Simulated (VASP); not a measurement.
# Lu (Im-3m) in VASP: a series of runs, part 2 of 2

VASP 6.6.1.

## Step 4: Single point, r2SCAN

This run uses another cell than the first one, of 26.81 Å³/atom.

Input file POSCAR:

```
Lu
1.0
   -1.8855343690      1.8855343690      1.8855343690
    1.8855343690     -1.8855343690      1.8855343690
    1.8855343690      1.8855343690     -1.8855343690
Lu
1
Direct
    0.0000000000      0.0000000000      0.0000000000
```

Input file INCAR.step1:

```
SYSTEM = Lu
PREC     = Accurate       ! precision mode
ENCUT    = 660            ! plane-wave cutoff, eV
ISMEAR   = 1              ! smearing method
SIGMA    = 0.05           ! smearing width, eV
LREAL    = .False.        ! projectors in reciprocal space
LASPH    = .True.         ! aspherical terms in the spheres
NELM     = 120            ! most SCF steps
NBANDS   = 18             ! bands
GGA      = PE             ! functional
ALGO     = Normal         ! electronic algorithm
EDIFF    = 1E-5           ! SCF threshold, eV
LWAVE    = .True.         ! write WAVECAR
LCHARG   = .False.        ! write CHGCAR
GGA_COMPAT= .False.
```

Input file INCAR.step2:

```
SYSTEM = Lu
PREC     = Accurate       ! precision mode
ENCUT    = 660            ! plane-wave cutoff, eV
EDIFF    = 1E-6           ! SCF threshold, eV
ISMEAR   = 1              ! smearing method
SIGMA    = 0.05           ! smearing width, eV
LREAL    = .False.        ! projectors in reciprocal space
LASPH    = .True.         ! aspherical terms in the spheres
NELM     = 120            ! most SCF steps
ALGO     = Normal         ! electronic algorithm
ISIF     = 2              ! what is computed and relaxed
LWAVE    = .False.        ! write WAVECAR
LCHARG   = .False.        ! write CHGCAR
METAGGA  = R2SCAN         ! meta-GGA
LMIXTAU  = .True.       
NBANDS   = 18             ! bands
ISTART   = 1            
GGA_COMPAT= .False.
```

Input file KPOINTS:

```
Automatic mesh
0
Gamma
  8 8 8
  0 0 0
```

Potentials or basis: VASP PAW PBE potentials, release 64 (Lu).

Command:

```bash
cat potpaw_PBE.64/Lu/POTCAR > POTCAR
cp INCAR.step1 INCAR
mpirun -np 1 vasp_std > vasp.out
cp INCAR.step2 INCAR
mpirun -np 1 vasp_std > vasp.out
```

OUTCAR:

```text
SYSTEM = Lu
   PREC = Accurate
   ENCUT = 660
   EDIFF = 1E-6
   ISMEAR = 1
   LREAL = .False.
   LASPH = .True.
   NELM = 120
   ISIF = 2
   METAGGA = R2SCAN
   ISTART = 1

 ion  position               nearest neighbor table
   1  0.000  0.000  0.000-

  LATTYP: Found a body centered cubic cell.
 ALAT       =     3.7710687380

  Lattice vectors:

 A1 = (  -1.8855343690,   1.8855343690,   1.8855343690)
 A2 = (   1.8855343690,  -1.8855343690,   1.8855343690)
 A3 = (   1.8855343690,   1.8855343690,  -1.8855343690)

Analysis of symmetry for initial positions (statically):
=====================================================================
 Subroutine PRICEL returns:
 Original cell was already a primitive cell.

 Routine SETGRP: Setting up the symmetry group for a
 body centered cubic supercell.

 Subroutine GETGRP returns: Found 48 space group operations
 (whereof 48 operations were pure point group operations)
 out of a pool of 48 trial point group operations.

The static configuration has the point symmetry O_h .

Analysis of symmetry for dynamics (positions and initial velocities):
=====================================================================
 Subroutine PRICEL returns:
 Original cell was already a primitive cell.

 Routine SETGRP: Setting up the symmetry group for a
 body centered cubic supercell.

 Subroutine GETGRP returns: Found 48 space group operations
 (whereof 48 operations were pure point group operations)
 out of a pool of 48 trial point group operations.

The dynamic configuration has the point symmetry O_h .

 Subroutine INISYM returns: Found 48 space group operations
 (whereof 48 operations are pure point group operations),
 and found     1 'primitive' translations

----------------------------------------------------------------------------------------

                                     Primitive cell

  volume of cell :      26.8141

  direct lattice vectors                    reciprocal lattice vectors
    -1.885534369  1.885534369  1.885534369     0.000000000  0.265176816  0.265176816
     1.885534369 -1.885534369  1.885534369     0.265176816  0.000000000  0.265176816
     1.885534369  1.885534369 -1.885534369     0.265176816  0.265176816  0.000000000

  length of vectors
     3.265841327  3.265841327  3.265841327     0.375016649  0.375016649  0.375016649

  position of ions in fractional coordinates (direct lattice)
     0.000000000  0.000000000  0.000000000

  ion indices of the primitive-cell ions
   primitive index   ion index
                 1           1

----------------------------------------------------------------------------------------

 KPOINTS: Automatic mesh

Automatic generation of k-mesh.
 Grid dimensions read from file:
 generate k-points for:    8    8    8

 Generating k-lattice:

  Cartesian coordinates                     Fractional coordinates (reciprocal lattice)
     0.000000000  0.033147102  0.033147102     0.125000000  0.000000000  0.000000000
     0.033147102  0.000000000  0.033147102     0.000000000  0.125000000  0.000000000
     0.033147102  0.033147102  0.000000000     0.000000000  0.000000000  0.125000000

  Length of vectors
     0.046877081  0.046877081  0.046877081

  Shift w.r.t. Gamma in fractional coordinates (k-lattice)
     0.000000000  0.000000000  0.000000000

 Subroutine IBZKPT returns following result:
 ===========================================

 Found     29 irreducible k-points:

 Following reciprocal coordinates:
            Coordinates               Weight
  0.000000  0.000000  0.000000      1.000000
  0.125000  0.000000  0.000000     12.000000
  0.250000  0.000000  0.000000     12.000000
  0.375000  0.000000  0.000000     12.000000
  0.500000  0.000000  0.000000      6.000000
  0.125000  0.125000  0.000000     24.000000
[... 16 lines left out ...]
 -0.250000  0.250000  0.250000      6.000000
 -0.375000  0.375000  0.250000     24.000000
 [... further k-points ...]
   k-points           NKPTS =     29   k-points in BZ     NKDIM =     29   number of bands    NBANDS=     18
   number of dos      NEDOS =    301   number of ions     NIONS =      1
   total plane-waves  NPLWV =  21952
   dimension x,y,z NGX =    28 NGY =   28 NGZ =   28
   dimension x,y,z NGXF=    56 NGYF=   56 NGZF=   56
   ions per type =               1
   NGX,Y,Z   is equivalent  to a cutoff of  14.25, 14.25, 14.25 a.u.
   NGXF,Y,Z  is equivalent  to a cutoff of  28.51, 28.51, 28.51 a.u.
 SYSTEM =  Lu
   PREC   = accura    normal or accurate (medium, high low for compatibility)
   ISTART =      1    job   : 0-new  1-cont  2-samecut
   ICHARG =      0    charge: 1-file 2-atom 10-const
   ISPIN  =      1    spin polarized calculation?
   LNONCOLLINEAR =      F non collinear calculations
   LSORBIT =      F    spin-orbit coupling
   LASPH  =      T    aspherical Exc in radial PAW
   ENCUT  =  660.0 eV  48.51 Ry    6.96 a.u.   6.84  6.84  6.84*2*pi/ulx,y,z
   NELM   =    120;   NELMIN=  2; NELMDL=  0     # of ELM steps
   EDIFF  = 0.1E-05   stopping-criterion for ELM
   LREAL  =      F    real-space projection
[... 7 lines left out ...]
   TEBEG  =    0.0;   TEEND  =   0.0 temperature during run
   PSTRESS=    0.0 pullay stress
   NELECT =      25.0000    total number of electrons
   NUPDOWN=      -1.0000    fix difference up-down
   EMIN   =  10.00;   EMAX   =-10.00  energy-range for DOS
   EFERMI =   0.00;   METHOD = LEGACY
   ISMEAR =     1;   SIGMA  =   0.05  broadening in eV -4-tet -1-fermi 0-gaus
   EFERMI_NEDOS =   21; number of points for ismear=-14 and -15
   IALGO  =     38    algorithm
   IMIX   =      4    mixing-type and parameters
     AMIX     =   0.40;   BMIX     =  1.00
     AMIX_MAG =   1.60;   BMIX_MAG =  1.00
  volume/ion in A,a.u.               =      26.81       180.95
  Fermi-wavevector in a.u.,A,eV,Ry     =   1.599314  3.022265 34.801050  2.557805
  Thomas-Fermi vector in A             =   2.696626
   LORBIT       =      0    0 simple, 1 ext, 2 COOP (PROOUT), +10 PAW based schemes
   METAGGA = R2SCAN    functional components
   LHFCALC =     F    Hartree Fock is set to
   AEXX    =    0.0000 exact exchange contribution
   IVDW    =     0    specifies the selected vdW correction
   LEPSILON=     F    determine dielectric tensor
   LRPA    =     F    only Hartree local field effects (RPA)
 non-spin polarized calculation
 Methfessel and Paxton  Order N= 1 SIGMA  =   0.05
  energy-cutoff  :      660.00
  volume of cell :       26.81
 maximum number of plane-waves:      1055
   NGX = 13   NGY = 13   NGZ = 13

 number of electron      25.0000005 magnetization

 Free energy of the ion-electron system (eV)
  ---------------------------------------------------
  ext. energy  EPLUGINS =         0.00000000
  ---------------------------------------------------
  free energy    TOTEN  =       -37.89550011 eV

  energy without entropy =      -37.89528322  energy(sigma->0) =      -37.89542781

 E-fermi :   2.7193     XC(G=0): -12.0446

 val. band max:        2.6830602184   @ k =  -0.3750  -0.3750   0.1250
 cond. band min:       2.7194201512   @ k =   0.3750   0.2500  -0.0000
 fundamental gap:      0.0363599328
 Fermi energy:         2.7193326732

 k-point     1 :       0.0000    0.0000    0.0000
  band No.  band energies     occupation
      1     -55.2567      2.00000
      2     -24.9578      2.00000
      3     -24.9578      2.00000
      4     -24.9578      2.00000
      5      -3.9807      2.00000
      6      -2.5597      2.00000
[... 10 lines left out ...]
     17       7.5879      0.00000
     18      15.2546      0.00000

 k-point     2 :       0.1250    0.0000    0.0000
  band No.  band energies     occupation
      1     -55.2494      2.00000
      2     -25.0605      2.00000
      3     -24.9890      2.00000
      4     -24.9584      2.00000
      5      -3.4685      2.00000
      6      -2.5550      2.00000
[... 10 lines left out ...]
     17       7.5872      0.00000
     18      15.7125      0.00000

 k-point     3 :       0.2500    0.0000    0.0000
  band No.  band energies     occupation
      1     -55.2318      2.00000
      2     -25.2999      2.00000
      3     -25.0636      2.00000
      4     -24.9601      2.00000
      5      -2.5476      2.00000
      6      -2.5263      2.00000
[... 412 lines left out ...]
 k-point    23 :      -0.2500    0.2500    0.2500
  band No.  band energies     occupation
      1     -55.2101      2.00000
      2     -25.3135      2.00000
      3     -25.1788      2.00000
      4     -25.1788      2.00000
      5      -2.5283      2.00000
      6      -2.5067      2.00000
[... 10 lines left out ...]
     17       8.2150      0.00000
     18      14.5324      0.00000

 k-point    24 :      -0.3750    0.3750    0.2500
  band No.  band energies     occupation
      1     -55.1947      2.00000
      2     -25.4484      2.00000
      3     -25.2586      2.00000
      4     -25.1993      2.00000
      5      -2.5338      2.00000
      6      -2.5205      2.00000
[... 10 lines left out ...]
     17       8.8673      0.00000
     18      14.1920      0.00000

 [... further k-points ...]
[... 5 lines left out ...]
  --------------------------------------------------------------------------------------
  -------------------------------------------------------------------------------------
  Total        0.9211859      0.9211859      0.9211859      0.0000000     -0.0000000      0.0000000
  in kB       55.0420370     55.0420370     55.0420370      0.0000000     -0.0000000      0.0000000
  external PRESSURE =      55.0420370 kB  Pullay stress =       0.0000000 kB

 VOLUME and BASIS-vectors are now :
 -----------------------------------------------------------------------------
  energy-cutoff  :      660.00
  volume of cell :       26.81
      direct lattice vectors                 reciprocal lattice vectors
    -1.885534369  1.885534369  1.885534369     0.000000000  0.265176816  0.265176816
     1.885534369 -1.885534369  1.885534369     0.265176816  0.000000000  0.265176816
     1.885534369  1.885534369 -1.885534369     0.265176816  0.265176816  0.000000000

 POSITION                                       TOTAL-FORCE (eV/Angst)
 -----------------------------------------------------------------------------------
      0.00000      0.00000      0.00000        -0.000000     -0.000000      0.000000
 -----------------------------------------------------------------------------------
    total drift:                                0.000000     -0.000000     -0.000000

  FREE ENERGIE OF THE ION-ELECTRON SYSTEM (eV)
  ---------------------------------------------------
  free  energy   TOTEN  =       -37.8955001138 eV

  energy  without entropy=      -37.8952832162  energy(sigma->0) =      -37.89542781
```

It took 45 s on 1 thread of Intel Xeon 6975P-C (Granite Rapids), shared host; peak memory 0.18 GiB.

What came out:

| Item | Value |
| --- | --- |
| Free energy | -37.8955 eV |
| Pressure | 5.5 GPa |
| Band gap on the k mesh | zero (an odd number of electrons rules out a gap without spin polarisation) |

Caveat: the cell stands under pressure; the PAW data sets were made with another functional, which shifts forces and pressure a little; spin-orbit coupling is left out, which moves the levels of the heavy elements.

## Step 5: Summary

```csv
task,cell,gap on the mesh (eV),pressure (GPa)
relaxation of cell and atoms,"relaxed to 5 GPa from a = 3.369 Å, angles 109.5°, 1 atom",none,5.0
single point,"a = 3.371 Å, angles 109.5°, 1 atom",none,0.3
single point,"a = 3.266 Å, angles 109.5°, 1 atom",none,5.5
```

Alike in all rows: level r2SCAN; potentials or basis VASP PAW PBE potentials, release 64 (Lu); no spin polarisation; k mesh 8 × 8 × 8; cutoff (eV) 660; smearing methfessel-paxton 0.05 eV.

Caveats: the PAW data sets were made with another functional, which shifts forces and pressure a little; spin-orbit coupling is left out, which moves the levels of the heavy elements; the cell is relaxed towards a set pressure, so the run minimises the enthalpy, not the energy (at least some runs); the cell stands under pressure (at least some runs).

Total energies depend on the potentials used, so only differences within one code and one set of settings carry meaning.

The gap in the log of VASP goes by the Fermi energy; the results here count the filled bands.